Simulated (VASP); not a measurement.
# Ni (Fm-3m) in VASP: further runs

The runs below take Ni through single point, relaxation of cell and atoms, with RPBE.

All numbers are computed with VASP 6.6.1; they aren't measurements. Logs are shortened: lines on timing, memory, paths and dates and some standing lists are left out, and cuts for length are marked.

## (1) The cell of the first run

The structure is cubic, space group Fm-3m (No. 225). Conventional cell: a = 3.548 Å, b = 3.548 Å, c = 3.548 Å, α = 90.00°, β = 90.00°, γ = 90.00°. Within 3.3 Å of Ni (site symmetry m-3m) lie 12 Ni at 2.51 Å.

## (2) Single point, RPBE

File INCAR:

```
PREC = Accurate
ENCUT = 520
EDIFF = 1E-7
ISMEAR = -1
SIGMA = 0.1
LREAL = False
LASPH = True
NELM = 100
ALGO = Normal
ISIF = 2
LWAVE = False
LCHARG = False
GGA = RP
NBANDS = 11
```

File KPOINTS:

```
Automatic mesh
0
Gamma
  15 15 15
```

File POSCAR:

```
Ni
1.0
    0.0000000000      1.7740934967      1.7740934967
    1.7740934967      0.0000000000      1.7740934967
    1.7740934967      1.7740934967      0.0000000000
Ni
1
Direct
    0.0000000000      0.0000000000      0.0000000000
```

Potentials or basis: VASP PAW PBE potentials, release 64 (Ni).

Started as:

```console
> cat potpaw_PBE.64/Ni/POTCAR > POTCAR
> mpirun -np 1 vasp_std > vasp.out
```

OUTCAR:

```text
PREC = Accurate
   ENCUT = 520
   EDIFF = 1E-7
   ISMEAR = -1
   LREAL = False
   LASPH = True
   NELM = 100
   ISIF = 2
   GGA = RP

 ion  position               nearest neighbor table
   1  0.000  0.000  0.000-

  LATTYP: Found a face centered cubic cell.
 ALAT       =     3.5481869934

  Lattice vectors:

 A1 = (   0.0000000000,   1.7740934967,   1.7740934967)
 A2 = (   1.7740934967,   0.0000000000,   1.7740934967)
 A3 = (   1.7740934967,   1.7740934967,   0.0000000000)

Analysis of symmetry for initial positions (statically):
=====================================================================
 Subroutine PRICEL returns:
 Original cell was already a primitive cell.

 Routine SETGRP: Setting up the symmetry group for a
 face centered cubic supercell.

 Subroutine GETGRP returns: Found 48 space group operations
 (whereof 48 operations were pure point group operations)
 out of a pool of 48 trial point group operations.

The static configuration has the point symmetry O_h .

Analysis of symmetry for dynamics (positions and initial velocities):
=====================================================================
 Subroutine PRICEL returns:
 Original cell was already a primitive cell.

 Routine SETGRP: Setting up the symmetry group for a
 face centered cubic supercell.

 Subroutine GETGRP returns: Found 48 space group operations
 (whereof 48 operations were pure point group operations)
 out of a pool of 48 trial point group operations.

The dynamic configuration has the point symmetry O_h .

 Subroutine INISYM returns: Found 48 space group operations
 (whereof 48 operations are pure point group operations),
 and found     1 'primitive' translations

----------------------------------------------------------------------------------------

                                     Primitive cell

  volume of cell :      11.1676

  direct lattice vectors                    reciprocal lattice vectors
     0.000000000  1.774093497  1.774093497    -0.281834075  0.281834075  0.281834075
     1.774093497  0.000000000  1.774093497     0.281834075 -0.281834075  0.281834075
     1.774093497  1.774093497  0.000000000     0.281834075  0.281834075 -0.281834075

  length of vectors
     2.508947084  2.508947084  2.508947084     0.488150938  0.488150938  0.488150938

[... 79 lines left out ...]
   LREAL  =      F    real-space projection
   EDIFFG = 0.1E-05   stopping-criterion for IOM
   NSW    =      0    number of steps for IOM
   IBRION =     -1    ionic relax: 0-MD 1-quasi-New 2-CG
   NFREE  =      0    steps in history (QN), initial steepest desc. (CG)
   ISIF   =      2    stress and relaxation
   ISYM   =      2    0-nonsym 1-usesym 2-fastsym
   POTIM  = 0.5000    time-step for ionic-motion
   TEBEG  =    0.0;   TEEND  =   0.0 temperature during run
   PSTRESS=    0.0 pullay stress
   NELECT =      10.0000    total number of electrons
   NUPDOWN=      -1.0000    fix difference up-down
   EMIN   =  10.00;   EMAX   =-10.00  energy-range for DOS
   EFERMI =   0.00;   METHOD = LEGACY
   ISMEAR =    -1;   SIGMA  =   0.10  broadening in eV -4-tet -1-fermi 0-gaus
   EFERMI_NEDOS =   21; number of points for ismear=-14 and -15
   IALGO  =     38    algorithm
   IMIX   =      4    mixing-type and parameters
     AMIX     =   0.40;   BMIX     =  1.00
     AMIX_MAG =   1.60;   BMIX_MAG =  1.00
  volume/ion in A,a.u.               =      11.17        75.36
  Fermi-wavevector in a.u.,A,eV,Ry     =   1.577932  2.981859 33.876737  2.489870
  Thomas-Fermi vector in A             =   2.678540
   LORBIT       =      0    0 simple, 1 ext, 2 COOP (PROOUT), +10 PAW based schemes
   GGA     = RP    functional components
   LHFCALC =     F    Hartree Fock is set to
   AEXX    =    0.0000 exact exchange contribution
   IVDW    =     0    specifies the selected vdW correction
   LEPSILON=     F    determine dielectric tensor
   LRPA    =     F    only Hartree local field effects (RPA)
 non-spin polarized calculation
  energy-cutoff  :      520.00
  volume of cell :       11.17
 maximum number of plane-waves:       311
   NGX =  9   NGY =  9   NGZ =  9

 number of electron      10.0000008 magnetization

 Free energy of the ion-electron system (eV)
  ---------------------------------------------------
  ext. energy  EPLUGINS =         0.00000000
  ---------------------------------------------------
  free energy    TOTEN  =        -4.94392949 eV

  energy without entropy =       -4.85608253  energy(sigma->0) =       -4.90000601

 E-fermi :   8.9965     XC(G=0): -12.9762

 val. band max:        8.9912383446   @ k =   0.4667   0.2000   0.0000
 cond. band min:       8.9980304170   @ k =  -0.3333   0.4000   0.2000
 fundamental gap:      0.0067920724
 Fermi energy:         8.9965278450

 k-point     1 :       0.0000    0.0000    0.0000
  band No.  band energies     occupation
      1       0.3185      2.00000
      2       7.1977      2.00000
      3       7.1977      2.00000
      4       7.1977      2.00000
      5       8.2426      1.99894
      6       8.2426      1.99894
      7      32.5218      0.00000
      8      36.3309      0.00000
      9      36.3309      0.00000
     10      36.3309      0.00000
     11      39.2378      0.00000
[... 309 lines left out ...]
 k-point    24 :       0.2000    0.1333    0.0000
  band No.  band energies     occupation
      1       1.7951      2.00000
      2       6.7299      2.00000
      3       7.5307      2.00000
      4       7.5669      2.00000
      5       7.9120      1.99996
      6       8.4159      1.99400
      7      28.5674      0.00000
      8      31.1014      0.00000
      9      31.5236      0.00000
     10      33.7739      0.00000
     11      38.1145      0.00000

 [... further k-points ...]

------------------------ aborting loop because EDIFF is reached ----------------------------------------

  FORCE on cell =-STRESS in cart. coord.  units (eV):
  Direction    XX          YY          ZZ          XY          YZ          ZX
  --------------------------------------------------------------------------------------
  -------------------------------------------------------------------------------------
  Total        0.0151375      0.0151375      0.0151375     -0.0000000      0.0000000      0.0000000
  in kB        2.1717231      2.1717231      2.1717231     -0.0000000      0.0000000      0.0000000
  external PRESSURE =       2.1717231 kB  Pullay stress =       0.0000000 kB

 VOLUME and BASIS-vectors are now :
 -----------------------------------------------------------------------------
  energy-cutoff  :      520.00
  volume of cell :       11.17
      direct lattice vectors                 reciprocal lattice vectors
     0.000000000  1.774093497  1.774093497    -0.281834075  0.281834075  0.281834075
     1.774093497  0.000000000  1.774093497     0.281834075 -0.281834075  0.281834075
     1.774093497  1.774093497  0.000000000     0.281834075  0.281834075 -0.281834075

 POSITION                                       TOTAL-FORCE (eV/Angst)
 -----------------------------------------------------------------------------------
      0.00000      0.00000      0.00000         0.000000     -0.000000      0.000000
 -----------------------------------------------------------------------------------
    total drift:                                0.000000      0.000000      0.000000

  FREE ENERGIE OF THE ION-ELECTRON SYSTEM (eV)
  ---------------------------------------------------
  free  energy   TOTEN  =        -4.9439294948 eV

  energy  without entropy=       -4.8560825302  energy(sigma->0) =       -4.90000601
```

OSZICAR:

```text
N       E                     dE             d eps       ncg     rms          rms(c)
DAV:   1     0.299747882051E+02    0.29975E+02   -0.49285E+03  2712   0.125E+03
DAV:   2    -0.493219243882E+01   -0.34907E+02   -0.32950E+02  2727   0.171E+02
DAV:   3    -0.587852232238E+01   -0.94633E+00   -0.93419E+00  2986   0.330E+01
DAV:   4    -0.588638896164E+01   -0.78666E-02   -0.78639E-02  2950   0.273E+00
DAV:   5    -0.588656250302E+01   -0.17354E-03   -0.17354E-03  2980   0.374E-01    0.915E+00
DAV:   6    -0.529038757867E+01    0.59617E+00   -0.14369E+01  3141   0.523E+01    0.594E+00
DAV:   7    -0.495984972943E+01    0.33054E+00   -0.26726E+00  3132   0.209E+01    0.168E+00
DAV:   8    -0.494537388956E+01    0.14476E-01   -0.23513E-02  3554   0.153E+00    0.462E-01
DAV:   9    -0.494392047112E+01    0.14534E-02   -0.24981E-03  3963   0.381E-01    0.877E-02
DAV:  10    -0.494393313473E+01   -0.12664E-04   -0.17969E-05  2773   0.550E-02    0.324E-02
DAV:  11    -0.494392941927E+01    0.37155E-05   -0.32511E-07  3421   0.660E-03    0.253E-03
DAV:  12    -0.494392949484E+01   -0.75568E-07   -0.15078E-08  1620   0.867E-04
   1 F= -.49439295E+01 E0= -.49000060E+01  d E =-.878470E-01
```

stdout:

```text
POSCAR found type information on POSCAR Ni
 POSCAR found :  1 types and       1 ions
 scaLAPACK will be used
 -----------------------------------------------------------------------------
|                                                                             |
|                                                                             |
|     You enforced a specific xc type in the INCAR file but a different       |
|     I HOPE YOU KNOW WHAT YOU ARE DOING!                                     |
|                                                                             |
 -----------------------------------------------------------------------------

 LDA part: xc-table for (Slater+PW92), standard interpolation
 POSCAR, INCAR and KPOINTS ok, starting setup
 FFT: planning ... GRIDC
 FFT: planning ... GRID_SOFT
 FFT: planning ... GRID
 WAVECAR not read
 entering main loop
```

It took 6.4 s on 1 thread of Intel Xeon 6975P-C (Granite Rapids), shared host; peak memory 0.12 GiB.

What came out:

* Free energy: -4.9439 eV
* Pressure: 0.2 GPa
* Band gap on the k mesh: zero (band 5 reaches 9.11 eV, above the bottom of band 6 at 8.20 eV)

Caveat: the PAW data sets were made with another functional, which shifts forces and pressure a little; the run has no spin polarisation.

[end of part 1 of 3]
